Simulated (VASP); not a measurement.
# WSe2 in VASP: single point with HSE06

Aim: the single point of WSe2 with HSE06.

All numbers are computed with VASP 6.6.1; they aren't measurements. Logs are shortened: lines on timing, memory, paths and dates and some standing lists are left out, and cuts for length are marked.

### 1 The cell of the first run

The cell holds a sheet with vacuum, 3 atoms: a = 3.218 Å, b = 3.218 Å, c = 30.560 Å, α = 90.00°, β = 90.00°, γ = 120.00°.

### 2 Single point, HSE06, non-collinear spin, zero start, spin-orbit coupling

File POSCAR:

```
WSe2
1.0
    3.2180000000      0.0000000000      0.0000000000
   -1.6090000000      2.7868697494      0.0000000000
    0.0000000000      0.0000000000     30.5599999973
Se W
2 1
Direct
    0.6666666667      0.3333333333      0.2944042239
    0.6666666667      0.3333333333      0.4052031060
    0.3333333333      0.6666666667      0.3498036650
```

File INCAR.step1:

```
SYSTEM = WSe2
  PREC = Accurate
  ENCUT = 520
  EDIFF = 1E-5
  ISMEAR = 0
  SIGMA = 0.01
  LREAL = .False.
  LASPH = .True.
  NELM = 150
  ALGO = Normal
  ISIF = 2
  LWAVE = .True.
  LCHARG = .False.
  MAGMOM = 0 0 0 0 0 0 0 0 0
  LORBIT = 11
  LSORBIT = .True.
  GGA_COMPAT = .False.
  LORBMOM = .True.
  LMAXMIX = 4
  LDIPOL = .True.
  IDIPOL = 3
  DIPOL = 0.5 0.5 0.350
  GGA = PE
  NBANDS = 39
  KPAR = 4
```

File INCAR.step2:

```
SYSTEM = WSe2
  PREC = Accurate
  ENCUT = 520
  EDIFF = 1E-6
  ISMEAR = 0
  SIGMA = 0.01
  LREAL = .False.
  LASPH = .True.
  NELM = 150
  ALGO = Normal
  ISIF = 2
  LWAVE = .False.
  LCHARG = .False.
  MAGMOM = 0 0 0 0 0 0 0 0 0
  LORBIT = 11
  LSORBIT = .True.
  GGA_COMPAT = .False.
  LORBMOM = .True.
  LMAXMIX = 4
  LDIPOL = .True.
  IDIPOL = 3
  DIPOL = 0.5 0.5 0.350
  GGA = PE
  LHFCALC = .True.
  HFSCREEN = 0.2079
  PRECFOCK = Normal
  ISTART = 1
  NBANDS = 39
  KPAR = 4
```

File KPOINTS:

```
regular mesh
0
Gamma
  6 6 1
  0 0 0
```

Potentials or basis: VASP PAW PBE potentials, release 64 (Se, W_sv).

The run is started by

```bash
cat potpaw_PBE.64/Se/POTCAR potpaw_PBE.64/W_sv/POTCAR > POTCAR
cp INCAR.step1 INCAR
mpirun -np 4 vasp_ncl > vasp.out
cp INCAR.step2 INCAR
mpirun -np 4 vasp_ncl > vasp.out
```

OUTCAR:

```text
SYSTEM = WSe2
   PREC = Accurate
   ENCUT = 520
   EDIFF = 1E-6
   ISMEAR = 0
   LREAL = .False.
   LASPH = .True.
   NELM = 150
   ISIF = 2
   LORBIT = 11
   LSORBIT = .True.
   GGA = PE
   LHFCALC = .True.
   HFSCREEN = 0.2079
   PRECFOCK = Normal
   ISTART = 1

 ion  position               nearest neighbor table
   1  0.667  0.333  0.294-   3 2.51   3 2.51   3 2.51
   2  0.667  0.333  0.405-   3 2.51   3 2.51   3 2.51
   3  0.333  0.667  0.350-   2 2.51   2 2.51   2 2.51   1 2.51   1 2.51   1 2.51

  LATTYP: Found a hexagonal cell.
 ALAT       =     3.2180000000
 C/A-ratio  =     9.4965817269

  Lattice vectors:

 A1 = (   3.2180000000,   0.0000000000,   0.0000000000)
 A2 = (  -1.6090000000,   2.7868697494,   0.0000000000)
 A3 = (   0.0000000000,   0.0000000000,  30.5599999973)

Analysis of symmetry for initial positions (statically):
=====================================================================
 Subroutine PRICEL returns:
 Original cell was already a primitive cell.

 Routine SETGRP: Setting up the symmetry group for a
 hexagonal supercell.

 Subroutine GETGRP returns: Found 12 space group operations
 (whereof  6 operations were pure point group operations)
 out of a pool of 24 trial point group operations.

The static configuration has the point symmetry C_3v.
 The point group associated with its full space group is D_3h.

Analysis of symmetry for dynamics (positions and initial velocities):
=====================================================================
 Subroutine PRICEL returns:
 Original cell was already a primitive cell.

 Routine SETGRP: Setting up the symmetry group for a
 hexagonal supercell.

 Subroutine GETGRP returns: Found 12 space group operations
 (whereof  6 operations were pure point group operations)
 out of a pool of 24 trial point group operations.

The dynamic configuration has the point symmetry C_3v.
 The point group associated with its full space group is D_3h.

Analysis of structural, dynamic, and magnetic symmetry:
=====================================================================
 Subroutine PRICEL returns:
 Original cell was already a primitive cell.

 Routine SETGRP: Setting up the symmetry group for a
 hexagonal supercell.

 Subroutine GETGRP returns: Found 12 space group operations
 (whereof  6 operations were pure point group operations)
 out of a pool of 24 trial point group operations.

The overall configuration has the point symmetry C_3v.
 The point group associated with its full space group is D_3h.

 Subroutine INISYM returns: Found 12 space group operations
 (whereof  6 operations are pure point group operations),
 and found     1 'primitive' translations

----------------------------------------------------------------------------------------

                                     Primitive cell

  volume of cell :     274.0666

  direct lattice vectors                    reciprocal lattice vectors
     3.218000000  0.000000000  0.000000000     0.310752020  0.179412762  0.000000000
    -1.609000000  2.786869749  0.000000000     0.000000000  0.358825525  0.000000000
     0.000000000  0.000000000 30.559999997     0.000000000  0.000000000  0.032722513

  length of vectors
     3.218000000  3.218000000 30.559999997     0.358825525  0.358825525  0.032722513

  position of ions in fractional coordinates (direct lattice)
     0.666666667  0.333333333  0.294404224
     0.666666667  0.333333333  0.405203106
     0.333333333  0.666666667  0.349803665

  ion indices of the primitive-cell ions
   primitive index   ion index
                 1           1
                 2           2
                 3           3

----------------------------------------------------------------------------------------

 KPOINTS: regular mesh

Automatic generation of k-mesh.
 Grid dimensions read from file:
[... 100 lines left out ...]

 dipolmoment           0.000000      0.000000      0.000001 electrons x Angstroem

 Free energy of the ion-electron system (eV)
  ---------------------------------------------------
  ext. energy  EPLUGINS =         0.00000000
  ---------------------------------------------------
  free energy    TOTEN  =       -26.54302028 eV

  energy without entropy =      -26.54302028  energy(sigma->0) =      -26.54302028

 E-fermi :  -2.5308     XC(G=0):  -2.2110

 val. band max:       -2.6810774025   @ k =   0.3333   0.3333   0.0000
 cond. band min:      -0.9650282143   @ k =   0.1667   0.1667   0.0000
 fundamental gap:      1.7160491881
 Fermi energy:        -2.5307618614

 k-point     1 :       0.0000    0.0000    0.0000
  band No.  band energies     occupation
      1     -80.9328      1.00000
      2     -80.9328      1.00000
      3     -49.7382      1.00000
      4     -49.7382      1.00000
      5     -40.8403      1.00000
      6     -40.8403      1.00000
[... 399 lines left out ...]
     37       4.4082      0.00000
     38       4.6744      0.00000
 [bands above 38 left out]

------------------------ aborting loop because EDIFF is reached ----------------------------------------

 vacuum level on the upper side and lower side of the slab       (xc-potential included)         0.008         0.008

  FORCE on cell =-STRESS in cart. coord.  units (eV):
  Direction    XX          YY          ZZ          XY          YZ          ZX
  --------------------------------------------------------------------------------------
  -------------------------------------------------------------------------------------
  Total        1.9244089      1.9244089     -0.4245125      0.0000000      0.0000000      0.0000000
  in kB       11.2499834     11.2499834     -2.4816753      0.0000000      0.0000000      0.0000000
  external PRESSURE =       6.6727638 kB  Pullay stress =       0.0000000 kB

 VOLUME and BASIS-vectors are now :
 -----------------------------------------------------------------------------
  energy-cutoff  :      520.00
  volume of cell :      274.07
      direct lattice vectors                 reciprocal lattice vectors
     3.218000000  0.000000000  0.000000000     0.310752020  0.179412762  0.000000000
    -1.609000000  2.786869749  0.000000000     0.000000000  0.358825525  0.000000000
     0.000000000  0.000000000 30.559999997     0.000000000  0.000000000  0.032722513

 POSITION                                       TOTAL-FORCE (eV/Angst)
 -----------------------------------------------------------------------------------
      1.60900      0.92896      8.99699        -0.000000     -0.000000      0.122720
      1.60900      0.92896     12.38301        -0.000000     -0.000000     -0.122720
     -0.00000      1.85791     10.69000         0.000000      0.000000      0.000000
 -----------------------------------------------------------------------------------
    total drift:                                0.000000     -0.000003      0.000013

  FREE ENERGIE OF THE ION-ELECTRON SYSTEM (eV)
  ---------------------------------------------------
  free  energy   TOTEN  =       -26.5430202825 eV

  energy  without entropy=      -26.5430202825  energy(sigma->0) =      -26.54302028

 vacuum level on the upper side and lower side of the slab         2.440         2.440

 orbital moment (x)

 # of ion     p       d       tot
 ----------------------------------------
  1        -0.000   0.000  -0.000
  2         0.000  -0.000   0.000
  3        -0.000  -0.000  -0.000
 ----------------------------------------
           -0.000  -0.000  -0.000

 orbital moment (y)

 # of ion     p       d       tot
 ----------------------------------------
  1        -0.000  -0.000  -0.000
  2        -0.000  -0.000  -0.000
  3         0.000   0.000   0.000
 ----------------------------------------
           -0.000   0.000   0.000

 orbital moment (z)

 # of ion     p       d       tot
 ----------------------------------------
  1         0.000   0.000   0.000
  2        -0.000  -0.000  -0.000
  3        -0.000   0.000   0.000
 ----------------------------------------
           -0.000   0.000   0.000

 Spin-Orbit-Coupling matrix elements

 Ion:    1  E_soc:     -0.0426360
 l=   1
     0.0000000    -0.0067840    -0.0078027
    -0.0067840     0.0000000    -0.0067840
    -0.0078027    -0.0067840     0.0000000
 l=   2
     0.0000000     0.0000060     0.0000000     0.0000060     0.0000017
     0.0000060     0.0000000     0.0000053     0.0000161     0.0000060
     0.0000000     0.0000053     0.0000000     0.0000053     0.0000000
     0.0000060     0.0000161     0.0000053     0.0000000     0.0000060
     0.0000017     0.0000060     0.0000000     0.0000060     0.0000000
 l=   3
     0.0000000     0.0000000     0.0000000     0.0000000     0.0000000     0.0000000     0.0000000
     0.0000000     0.0000000     0.0000000     0.0000000     0.0000000     0.0000000     0.0000000
     0.0000000     0.0000000     0.0000000     0.0000000     0.0000000     0.0000000     0.0000000
     0.0000000     0.0000000     0.0000000     0.0000000     0.0000000     0.0000000     0.0000000
[... 29 lines left out ...]
 l=   2
     0.0000000    -0.0057368     0.0000000    -0.0057368    -0.0278362
    -0.0057368     0.0000000    -0.0180424    -0.0050377    -0.0057368
     0.0000000    -0.0180424     0.0000000    -0.0180424     0.0000000
    -0.0057368    -0.0050377    -0.0180424     0.0000000    -0.0057368
    -0.0278362    -0.0057368     0.0000000    -0.0057368     0.0000000
 l=   3
     0.0000000     0.0000000     0.0000000     0.0000000     0.0000000     0.0000000     0.0000000
     0.0000000     0.0000000     0.0000000     0.0000000     0.0000000     0.0000000     0.0000000
     0.0000000     0.0000000     0.0000000     0.0000000     0.0000000     0.0000000     0.0000000
     0.0000000     0.0000000     0.0000000     0.0000000     0.0000000     0.0000000     0.0000000
     0.0000000     0.0000000     0.0000000     0.0000000     0.0000000     0.0000000     0.0000000
     0.0000000     0.0000000     0.0000000     0.0000000     0.0000000     0.0000000     0.0000000
     0.0000000     0.0000000     0.0000000     0.0000000     0.0000000     0.0000000     0.0000000

 total charge

# of ion       s       p       d       tot
------------------------------------------
    1        1.489   2.407   0.076   3.971
    2        1.489   2.407   0.076   3.971
    3        2.302   6.317   3.388  12.007
--------------------------------------------------
tot          5.280  11.131   3.539  19.950

 magnetization (x)

# of ion       s       p       d       tot
------------------------------------------
    1        0.000  -0.000  -0.000  -0.000
    2       -0.000   0.000   0.000   0.000
    3        0.000   0.000   0.000   0.000
--------------------------------------------------
tot          0.000   0.000  -0.000  -0.000

 magnetization (y)

# of ion       s       p       d       tot
------------------------------------------
    1        0.000   0.000   0.000   0.000
    2        0.000   0.000   0.000   0.000
    3        0.000   0.000   0.000   0.000
--------------------------------------------------
tot          0.000   0.000   0.000   0.000

 magnetization (z)

# of ion       s       p       d       tot
------------------------------------------
    1        0.000   0.000  -0.000   0.000
    2        0.000   0.000  -0.000   0.000
    3        0.000  -0.000   0.000  -0.000
--------------------------------------------------
tot          0.000   0.000  -0.000   0.000
```

It took 26 min on 4 MPI ranks of Intel Xeon 6975P-C (Granite Rapids), shared host; peak memory 1.1 GiB.

Results:

| Quantity | Value |
| --- | --- |
| Free energy | -26.5430 eV |
| Largest force | 0.123 eV/Å |
| Net moment | 0.00 μB per cell |
| Valence electrons inside the program's atomic spheres | Se 3.97; W 12.01 |

Forces on the atoms (eV/Å):
```
Se   0.000  0.000  0.123
Se   0.000  0.000 -0.123
W    0.000  0.000  0.000
```

Moments on the atoms (μB; x, y, z):
```
Se  0.00 0.00 0.00
Se  0.00 0.00 0.00
W   0.00 0.00 0.00
```

Caveat: the k points lie up to 0.38 Å⁻¹ apart; the PAW data sets were made with another functional, which shifts forces and pressure a little.
